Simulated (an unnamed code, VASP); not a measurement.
## Two plane-wave programs on Zn36H2CO38

```
Zn O C H
1.0
     9.75000    0.00000    0.00000
     0.00000   10.41400    0.00000
     0.00000    0.00000   22.06736
Zn O C H
36 38 1 2
Direct
  0.16667 0.00000 0.11329
  0.00000 0.25000 0.15580
  0.99877 0.00177 0.24251
  0.16611 0.25488 0.28227
  0.15927 0.00299 0.37049
  0.00009 0.27130 0.39895
  0.16667 0.50000 0.11329
  0.00000 0.75000 0.15580
  0.99943 0.50413 0.24248
  0.16900 0.75294 0.28399
  0.16470 0.50600 0.37306
  0.00169 0.76963 0.40100
  0.50000 0.00000 0.11329
  0.33333 0.25000 0.15580
  0.33326 0.00384 0.24152
  0.50053 0.25458 0.28222
  0.50763 0.00269 0.37028
  0.33350 0.27693 0.39750
  0.50000 0.50000 0.11329
  0.33333 0.75000 0.15580
  0.33334 0.50308 0.24235
  0.49798 0.75308 0.28365
  0.50213 0.50608 0.37285
  0.33365 0.73957 0.41775
  0.83333 0.00000 0.11329
  0.66667 0.25000 0.15580
  0.66817 0.00183 0.24248
  0.83341 0.25432 0.28276
  0.83352 0.00157 0.37600
  0.66643 0.27107 0.39891
  0.83333 0.50000 0.11329
  0.66667 0.75000 0.15580
  0.66726 0.50400 0.24246
  0.83338 0.75334 0.28365
  0.83315 0.50385 0.37477
  0.66459 0.76956 0.40117
  0.16667 0.18850 0.11329
  0.00000 0.43850 0.15580
  0.99990 0.19146 0.24320
  0.16639 0.44428 0.28440
  0.16825 0.19241 0.37086
  0.00055 0.44725 0.41275
  0.16667 0.68850 0.11329
  0.00000 0.93850 0.15580
  0.00066 0.69375 0.24357
  0.16779 0.94413 0.28450
  0.16906 0.69660 0.37075
  0.00155 0.94691 0.41464
  0.50000 0.18850 0.11329
  0.33333 0.43850 0.15580
  0.33324 0.19288 0.24320
  0.50031 0.44396 0.28428
  0.49841 0.19210 0.37077
  0.33350 0.45234 0.41215
  0.50000 0.68850 0.11329
  0.33333 0.93850 0.15580
  0.33329 0.69230 0.24253
  0.49897 0.94424 0.28427
  0.49822 0.69635 0.37008
  0.33345 0.94276 0.41128
  0.83333 0.18850 0.11329
  0.66667 0.43850 0.15580
  0.66693 0.19149 0.24319
  0.83337 0.44426 0.28493
  0.83338 0.19205 0.37075
  0.66595 0.44697 0.41274
  0.83333 0.68850 0.11329
  0.66667 0.93850 0.15580
  0.66642 0.69360 0.24343
  0.83343 0.94377 0.28594
  0.83324 0.69441 0.37202
  0.66538 0.94700 0.41449
  0.34476 0.74759 0.50353
  0.36462 0.64935 0.59357
  0.35368 0.64533 0.53857
  0.35047 0.55153 0.51387
  0.33461 0.96006 0.45470
```

Alike in both runs: task single point; functional revPBE; dispersion D3(BJ); k mesh 1 × 1 × 1; occupations gaussian, width 0.03 eV; no spin polarisation.

|  | VASP | unnamed code |
| --- | --- | --- |
| version | VASP 6.6.1 | unnamed code |
| potentials or method | VASP PAW PBE potentials, release 64 (Zn, O, C, H) | scalar-relativistic, plane waves, PAW |
| plane-wave cutoff (eV) | 520 | 420 |
| valence electrons in the cell | 666 | 666 |

The unnamed code gave:

| Item | Value |
| --- | --- |
| rms of the force components (eV/Å) | 0.324 |

Question: Estimate VASP's values.

Answer: rms of the force components (eV/Å): 0.323.

VASP's potentials were made for PBE, not for revPBE.

Noted on VASP's run: the standard files for N, O and F lose accuracy on very short bonds.

Time and hardware:

|  | VASP | unnamed code |
| --- | --- | --- |
| wall time | not given | 3.8 s |
| run on | 4 cores (one MPI rank each) | 4 threads |
| processor | Intel Xeon Platinum 8375C (Ice Lake) | AMD EPYC 7R13 (Zen 3) |
| GPUs | none | 1 NVIDIA H100 GPU |
| launch command | `mpirun -np 4 vasp_gam > vasp.out` | not recorded |

Each time is that of a single run on a shared host, so it is rough. A run may also have computed things that aren't shown. The unnamed code was a development build. These times show the scale of the cost.
